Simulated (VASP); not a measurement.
# Si14GeC16 (a cell with a defect) in VASP: further runs, part 3 of 4

VASP 6.6.1. The steps go on from the part before.

## 5. Single point, PBE

Input file INCAR:

```
PREC = Accurate
ENCUT = 520
EDIFF = 1E-6
ISMEAR = -1
SIGMA = 0.01
LREAL = Auto
LASPH = True
NELM = 120
ALGO = Normal
ISIF = 2
LWAVE = False
LCHARG = False
GGA = PE
NBANDS = 88
NELECT = 136.0
GGA_COMPAT = False
```

Input file KPOINTS:

```
Automatic mesh
0
Gamma
  1 1 1
```

Input file POSCAR:

```
Si14GeC16
1.0
    6.1879230300      0.0000000600      0.0000000000
   -3.0939615600      5.3588985100      0.0000000000
    0.0000000000      0.0000000000     10.1287833600
Si Ge C
14 1 16
Direct
    0.3110396452      0.1612868726      0.9237680052
   -0.0052859709     -0.0024816666      0.2332391676
    0.3424586600      0.6777032580      0.9423939343
    0.1821123715      0.8459757132      0.4326474211
    0.0450960667      0.5325137231      0.6844631535
    0.0116413027      0.5094444305      0.1866413697
    0.8284879347      0.1795208378      0.9392039164
    0.6819621840      0.3489366249      0.4403295876
    0.4906125657      0.0250506649      0.6892263120
    0.5002222101      0.0061712253      0.1836687521
    0.8285051119      0.6605217366      0.9398516743
    0.6615022942      0.8360796443      0.4348654565
    0.4921545983      0.4799587015      0.6918668068
    0.4987829832      0.5022582467      0.1819050654
    0.1837437148      0.3466772109      0.4354160656
    0.2983196234      0.1554498523      0.7373530201
    0.1751835223      0.3443062014      0.2407028478
   -0.0054795493     -0.0068840639      0.4293576874
   -0.0204826225     -0.0048584609     -0.0282056581
    0.3748758383      0.6946569282      0.7513560839
    0.1798906132      0.8350253286      0.2475997275
    0.0185713693      0.5239716695      0.5030074017
    0.0095480566      0.5108223256      0.0066353478
    0.7938362223      0.2716130842      0.7679934227
    0.6769638189      0.3448378349      0.2486172239
    0.5109056862      0.0138948273      0.5002481364
    0.4953081109      0.0109634415     -0.0000791803
    0.7930502985      0.5338628726      0.7699115207
    0.6429331113      0.8252677212      0.2471864498
    0.5232342359      0.5174664091      0.5070539884
    0.4948923372      0.4965720036     -0.0013055862
```

Potentials or basis: VASP PAW PBE potentials, release 64 (Si, Ge_d, C).

The run is started by

```sh
cat potpaw_PBE.64/Si/POTCAR potpaw_PBE.64/Ge_d/POTCAR potpaw_PBE.64/C/POTCAR > POTCAR
mpirun -np 1 vasp_gam > vasp.out
```

OUTCAR:

```text
PREC = Accurate
   ENCUT = 520
   EDIFF = 1E-6
   ISMEAR = -1
   LREAL = Auto
   LASPH = True
   NELM = 120
   ISIF = 2
   GGA = PE
   NELECT = 136.0

 ion  position               nearest neighbor table
   1  0.311  0.161  0.924-  19 1.84  16 1.89  31 1.95  27 1.95  13 2.91   9 2.92   7 3.05  11 3.05
                             3 3.10   3 3.11
   2  0.995  0.998  0.233-  17 1.86  21 1.87  29 1.89  18 1.99  12 2.71   4 2.72  15 2.78   6 3.11
                            14 3.11  10 3.13  10 3.14
   3  0.342  0.678  0.942-  31 1.88  27 1.88  23 1.90  20 1.94  14 3.01  10 3.01   6 3.04   7 3.06
                             5 3.06  11 3.06   1 3.10   1 3.11  11 3.13   7 3.13
   4  0.182  0.846  0.433-  18 1.80  22 1.87  21 1.88  26 1.89   2 2.72  12 3.00  10 3.04   5 3.06
                             6 3.08   9 3.08   8 3.09   8 3.10
   5  0.045  0.533  0.684-  28 1.79  24 1.80  22 1.84  20 1.89   9 2.91  13 2.94   4 3.06   3 3.06
                             8 3.15
   6  0.012  0.509  0.187-  23 1.82  17 1.84  21 1.85  25 1.90  14 3.04   3 3.04  10 3.05   7 3.07
                             4 3.08  11 3.08   2 3.11   8 3.12  10 3.14
   7  0.828  0.180  0.939-  19 1.83  24 1.87  27 1.89  23 1.90  11 2.98  10 3.04   1 3.05   3 3.06
                             6 3.07   9 3.11   3 3.13
   8  0.682  0.349  0.440-  30 1.88  26 1.90  22 1.91  25 1.94   9 3.07  13 3.08  12 3.08   4 3.09
                             4 3.10  12 3.11   6 3.12   5 3.15
   9  0.491  0.025  0.689-  16 1.81  24 1.90  20 1.90  26 1.92  13 2.81   5 2.91   1 2.92   8 3.07
                             4 3.08   7 3.11
  10  0.500  0.006  0.184-  21 1.84  29 1.85  27 1.86  25 1.93   3 3.01   7 3.04   4 3.04   6 3.05
                            14 3.07  12 3.10  14 3.11   2 3.13   6 3.14   2 3.14
  11  0.829  0.661  0.940-  19 1.82  28 1.86  31 1.88  23 1.90   7 2.98  14 3.02   1 3.05   3 3.06
                             6 3.08  13 3.09   3 3.13
  12  0.662  0.836  0.435-  18 1.79  30 1.86  26 1.88  29 1.90   2 2.71  15 2.99   4 3.00   8 3.08
                            10 3.10   8 3.11  14 3.13
  13  0.492  0.480  0.692-  16 1.81  30 1.88  28 1.89  20 1.90   9 2.81   1 2.91   5 2.94   8 3.08
                            11 3.09
  14  0.499  0.502  0.182-  17 1.83  31 1.86  29 1.86  25 1.92   3 3.01  11 3.02   6 3.04  10 3.07
                             2 3.11  10 3.11  12 3.13
  15  0.184  0.347  0.435-  18 1.90  30 1.96  22 1.96  17 1.97   2 2.78  12 2.99
  16  0.298  0.155  0.737-   9 1.81  13 1.81   1 1.89
  17  0.175  0.344  0.241-  14 1.83   6 1.84   2 1.86  15 1.97
  18  0.995  0.993  0.429-  12 1.79   4 1.80  15 1.90   2 1.99
  19  0.980  0.995  0.972-  11 1.82   7 1.83   1 1.84
  20  0.375  0.695  0.751-   5 1.89  13 1.90   9 1.90   3 1.94
  21  0.180  0.835  0.248-  10 1.84   6 1.85   2 1.87   4 1.88
  22  0.019  0.524  0.503-   5 1.84   4 1.87   8 1.91  15 1.96
  23  0.010  0.511  0.007-   6 1.82   3 1.90  11 1.90   7 1.90
  24  0.794  0.272  0.768-  28 1.63   5 1.80   7 1.87   9 1.90
  25  0.677  0.345  0.249-   6 1.90  14 1.92  10 1.93   8 1.94
  26  0.511  0.014  0.500-  12 1.88   4 1.89   8 1.90   9 1.92
  27  0.495  0.011  1.000-  10 1.86   3 1.88   7 1.89   1 1.95
  28  0.793  0.534  0.770-  24 1.63   5 1.79  11 1.86  13 1.89
  29  0.643  0.825  0.247-  10 1.85  14 1.86   2 1.89  12 1.90
  30  0.523  0.517  0.507-  12 1.86   8 1.88  13 1.88  15 1.96
  31  0.495  0.497  0.999-  14 1.86   3 1.88  11 1.88   1 1.95

  LATTYP: Found a hexagonal cell.
 ALAT       =     6.1879230300
 C/A-ratio  =     1.6368631786

  Lattice vectors:

 A1 = (   6.1879230300,   0.0000000600,   0.0000000000)
 A2 = (  -3.0939615600,   5.3588985100,   0.0000000000)
 A3 = (   0.0000000000,   0.0000000000,  10.1287833600)

Analysis of symmetry for initial positions (statically):
[... 144 lines left out ...]
   dimension x,y,z NGX =    48 NGY =   48 NGZ =   80
   dimension x,y,z NGXF=    96 NGYF=   96 NGZF=  160
   ions per type =              14   1  16
   NGX,Y,Z   is equivalent  to a cutoff of  12.90, 12.90, 13.13 a.u.
   NGXF,Y,Z  is equivalent  to a cutoff of  25.79, 25.79, 26.26 a.u.
 SYSTEM =  unknown system
   PREC   = accura    normal or accurate (medium, high low for compatibility)
   ISTART =      0    job   : 0-new  1-cont  2-samecut
   ICHARG =      2    charge: 1-file 2-atom 10-const
   ISPIN  =      1    spin polarized calculation?
   LNONCOLLINEAR =      F non collinear calculations
   LSORBIT =      F    spin-orbit coupling
   LASPH  =      T    aspherical Exc in radial PAW
   ENCUT  =  520.0 eV  38.22 Ry    6.18 a.u.  11.51 11.51 18.83*2*pi/ulx,y,z
   NELM   =    120;   NELMIN=  2; NELMDL= -5     # of ELM steps
   EDIFF  = 0.1E-05   stopping-criterion for ELM
   LREAL  =      T    real-space projection
   EDIFFG = 0.1E-04   stopping-criterion for IOM
   NSW    =      0    number of steps for IOM
   IBRION =     -1    ionic relax: 0-MD 1-quasi-New 2-CG
   NFREE  =      0    steps in history (QN), initial steepest desc. (CG)
   ISIF   =      2    stress and relaxation
   ISYM   =      2    0-nonsym 1-usesym 2-fastsym
   POTIM  = 0.5000    time-step for ionic-motion
   TEBEG  =    0.0;   TEEND  =   0.0 temperature during run
   PSTRESS=    0.0 pullay stress
   NELECT =     136.0000    total number of electrons
   NUPDOWN=      -1.0000    fix difference up-down
   EMIN   =  10.00;   EMAX   =-10.00  energy-range for DOS
   EFERMI =   0.00;   METHOD = LEGACY
   ISMEAR =    -1;   SIGMA  =   0.01  broadening in eV -4-tet -1-fermi 0-gaus
   EFERMI_NEDOS =   21; number of points for ismear=-14 and -15
   IALGO  =     38    algorithm
   IMIX   =      4    mixing-type and parameters
     AMIX     =   0.40;   BMIX     =  1.00
     AMIX_MAG =   1.60;   BMIX_MAG =  1.00
  volume/ion in A,a.u.               =      10.83        73.12
  Fermi-wavevector in a.u.,A,eV,Ry     =   1.211142  2.288727 19.957924  1.466866
  Thomas-Fermi vector in A             =   2.346667
   LORBIT       =      0    0 simple, 1 ext, 2 COOP (PROOUT), +10 PAW based schemes
   GGA     = PE    functional components
   LHFCALC =     F    Hartree Fock is set to
   AEXX    =    0.0000 exact exchange contribution
   IVDW    =     0    specifies the selected vdW correction
   LEPSILON=     F    determine dielectric tensor
   LRPA    =     F    only Hartree local field effects (RPA)
 non-spin polarized calculation
  energy-cutoff  :      520.00
  volume of cell :      335.88
 maximum number of plane-waves:      4519
 NGX is ok and might be reduce to    48
   NGX = 23   NGY = 23   NGZ = 37

 number of electron     136.0000007 magnetization

 Free energy of the ion-electron system (eV)
  ---------------------------------------------------
  ext. energy  EPLUGINS =         0.00000000
  ---------------------------------------------------
  free energy    TOTEN  =      -193.31655435 eV

  energy without entropy =     -193.31655435  energy(sigma->0) =     -193.31655435

 E-fermi :   8.9003     XC(G=0): -11.1026

 val. band max:        8.5779655218   @ k =   0.0000   0.0000   0.0000
 cond. band min:       9.7042025219   @ k =   0.0000   0.0000   0.0000
 fundamental gap:      1.1262370001
 Fermi energy:         8.9002953745

 k-point     1 :       0.0000    0.0000    0.0000
  band No.  band energies     occupation
      1     -16.9256      2.00000
      2     -16.9161      2.00000
      3     -16.9024      2.00000
      4     -16.8702      2.00000
      5     -16.8430      2.00000
      6      -8.2613      2.00000
[... 72 lines left out ...]
     79      12.2345      0.00000
     80      12.3310      0.00000
 [bands above 80 left out]

------------------------ aborting loop because EDIFF is reached ----------------------------------------

  FORCE on cell =-STRESS in cart. coord.  units (eV):
  Direction    XX          YY          ZZ          XY          YZ          ZX
  --------------------------------------------------------------------------------------
  -------------------------------------------------------------------------------------
  Total       50.2357151     41.4451619     29.3577000      5.7105079     -2.8746250     -5.5960123
  in kB      239.6323526    197.7000152    140.0408990     27.2400310    -13.7124184    -26.6938687
  external PRESSURE =     192.4577556 kB  Pullay stress =       0.0000000 kB

 VOLUME and BASIS-vectors are now :
 -----------------------------------------------------------------------------
  energy-cutoff  :      520.00
  volume of cell :      335.88
      direct lattice vectors                 reciprocal lattice vectors
     6.187923030  0.000000060  0.000000000     0.161605112  0.093302757  0.000000000
    -3.093961560  5.358898510  0.000000000    -0.000000002  0.186605511  0.000000000
     0.000000000  0.000000000 10.128783360     0.000000000  0.000000000  0.098728541

 POSITION                                       TOTAL-FORCE (eV/Angst)
 -----------------------------------------------------------------------------------
      1.42567      0.86432      9.35665         0.004652      0.002403      0.007045
      3.06893      5.34560      2.36243         0.001050      0.002857     -0.003407
      0.02232      3.63174      9.54530        -0.000514     -0.001932      0.007567
     -1.49052      4.53350      4.38219        -0.016679      0.004827     -0.000541
     -1.36853      2.85369      6.93278        -0.005895     -0.002223     -0.001417
     -1.50417      2.73006      1.89045         0.013368      0.002075      0.015634
[... 23 lines left out ...]
      1.63671      2.77305      5.13584        -0.012825      0.000258     -0.000651
      1.52598      2.66108     10.11556         0.016473      0.003683      0.001128
 -----------------------------------------------------------------------------------
    total drift:                                0.037298      0.010419     -0.001402

  FREE ENERGIE OF THE ION-ELECTRON SYSTEM (eV)
  ---------------------------------------------------
  free  energy   TOTEN  =      -193.3165543530 eV

  energy  without entropy=     -193.3165543530  energy(sigma->0) =     -193.31655435
```

Run time: 67 s. Hardware: 1 thread of Intel Xeon 8481C, shared host; peak memory 0.4 GiB.

Results:

```yaml
Free_energy: -193.3166 eV
Largest_force: 0.043 eV/Å
```

Forces on the atoms (eV/Å):
```
Si   0.005  0.002  0.007
Si   0.001  0.003 -0.003
Si  -0.001 -0.002  0.008
Si  -0.017  0.005 -0.001
Si  -0.006 -0.002 -0.001
Si   0.013  0.002  0.016
Si  -0.007  0.009 -0.003
Si  -0.005  0.005  0.010
Si   0.001  0.000  0.004
Si  -0.001 -0.011  0.009
Si   0.004 -0.007 -0.003
Si   0.011 -0.002 -0.002
Si   0.003  0.000  0.002
Si  -0.016 -0.002  0.015
Ge  -0.008 -0.015 -0.001
C   -0.009 -0.010  0.001
C    0.002 -0.007 -0.013
C    0.005  0.037  0.022
C   -0.018  0.003  0.000
C    0.006 -0.002 -0.020
C    0.008 -0.007 -0.004
C    0.033 -0.008 -0.008
C   -0.005 -0.001  0.000
C    0.017 -0.023 -0.009
C   -0.004 -0.001 -0.016
C    0.005 -0.012  0.002
C    0.002  0.008 -0.006
C   -0.016  0.028  0.000
C   -0.007  0.005 -0.006
C   -0.013  0.000 -0.001
C    0.016  0.004  0.001
```

Levels at points of the mesh, in eV from the Fermi level:
| k point | band 65 | band 66 | band 67 | band 68 | band 69 | band 70 | band 71 | band 72 |
| --- | --- | --- | --- | --- | --- | --- | --- | --- |
| (0.00, 0.00, 0.00) | -1.68 | -1.45 | -1.24 | -0.32 | 0.80 | 0.94 | 1.02 | 1.14 |

Caveat: the k points lie up to 1.17 Å⁻¹ apart, too coarse for converged energies, forces and pressures; the cell carries a net charge on a neutralising background, which shifts energy and pressure; the cell is charged against a uniform background, so pressure and absolute levels hang on convention.

(Part 3 of 4 ends here.)
